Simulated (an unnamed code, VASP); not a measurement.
Two plane-wave programs on Mg

Contents of INCAR:

```
PREC = Accurate
ENCUT = 520
EDIFF = 1E-6
ISMEAR = -1
SIGMA = 0.1
LREAL = False
LASPH = True
NELM = 100
ALGO = Normal
ISIF = 2
LWAVE = False
LCHARG = False
NBANDS = 7
```

The input KPOINTS:

```
Automatic mesh
0
Gamma
  12 12 12
```

The input POSCAR:

```
Mg
1.0
    2.9181403659      0.0000000000      0.0000000000
    0.0000000000      2.9181403659      0.0000000000
    0.0000000000      0.0000000000      2.9181403659
Mg
1
Direct
    0.0000000000      0.0000000000      0.0000000000
```

Input for the unnamed code:

```yaml
crystal:
  lattice:
    - [2.9181403659, 0.0, 0.0]
    - [0.0, 2.9181403659, 0.0]
    - [0.0, 0.0, 2.9181403659]
  atoms:
    - { symbol: Mg, position: [0.0, 0.0, 0.0] }
hamiltonian:
  xc: lda
  pseudopotentials:
    kind: paw
    paw:
      Mg: "pseudopotentials/Mg.paw"
basis:
  ecutwfc: 420
  fft_grid_basis: typed
kpoints:
  mp_grid: { grid: [12, 12, 12], shift: [0, 0, 0] }
magnetization:
  spin_polarized: false
scf:
  occupations: { method: fermi_dirac, width: 0.1 }
  lower_state_search: "off"
output:
  stress: true
```

Alike in both runs: task single point; functional LDA; k mesh 12 × 12 × 12; occupations fermi-dirac, width 0.1 eV; no spin polarisation.

```csv
,VASP,unnamed code
version,VASP 6.6.1,unnamed code
potentials or method,"VASP PAW LDA potentials, release 64 (Mg), cutoff 520 eV","plane waves (420 eV) with PAW, scalar-relativistic"
valence electrons in the cell,2,10
```

```csv
,VASP,unnamed code,unnamed code less VASP
pressure (GPa),1.0,1.2,+0.22
```

LDA's correlation is that of Perdew and Zunger in VASP and of Perdew and Wang (1992) in the unnamed code. VASP's potentials hold 2 valence electrons a cell and the unnamed code's 10, so a difference there can come from the potentials and not from the codes.
